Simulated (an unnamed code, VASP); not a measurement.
# La3Hf in VASP and in the unnamed code

```
La Hf
1.0
     0.00000    3.98548    3.98548
     3.98548    0.00000    3.98548
     3.98548    3.98548    0.00000
La Hf
3 1
Direct
  0.25000 0.25000 0.25000
  0.00000 0.00000 0.00000
  0.75000 0.75000 0.75000
  0.50000 0.50000 0.50000
```

Alike in both runs: functional PBE; k mesh 4 × 4 × 4; occupations gaussian, width 0.1 eV; no spin polarisation.

The unnamed code relaxed the structure, and its values are those at the end. VASP's run is a single point on that final structure, the one shown.

|  | VASP | unnamed code |
| --- | --- | --- |
| version | VASP 6.6.1 | unnamed code |
| potentials or method | VASP PAW PBE potentials, release 64 (La, Hf_pv) | scalar-relativistic, plane waves, PAW |
| plane-wave cutoff (eV) | 520 | 420 |
| valence electrons in the cell | 43 | 59 |

```csv
,VASP,unnamed code,unnamed code less VASP
gap on the k mesh at the Fermi level (eV),none,none,-
pressure (GPa),0.3,0.3,+0.02
```

A gap of «none» marks a metal or a gap that the smearing closes. VASP's potentials hold 43 valence electrons a cell and the unnamed code's 59, so a difference there can come from the potentials and not from the codes.

Spin-orbit coupling is off throughout.

How long it took:

|  | VASP | unnamed code |
| --- | --- | --- |
| wall time | not given | 22 s |
| run on | 1 core | 1 thread |
| processor | Intel Xeon 6975P-C (Granite Rapids) | Intel Xeon at 2.7 GHz |
| launch command | `mpirun -np 1 vasp_std > vasp.out` | `dft run input.yaml --threads 1 --pin off --max-ram 2560MiB --backend cpu --events-out ev --progress --plain --runs-dir out` |

Each run was timed once on a shared host, so it is rough. The unnamed code's time covers its whole relaxation, of 8 steps. The unnamed code was a development build.
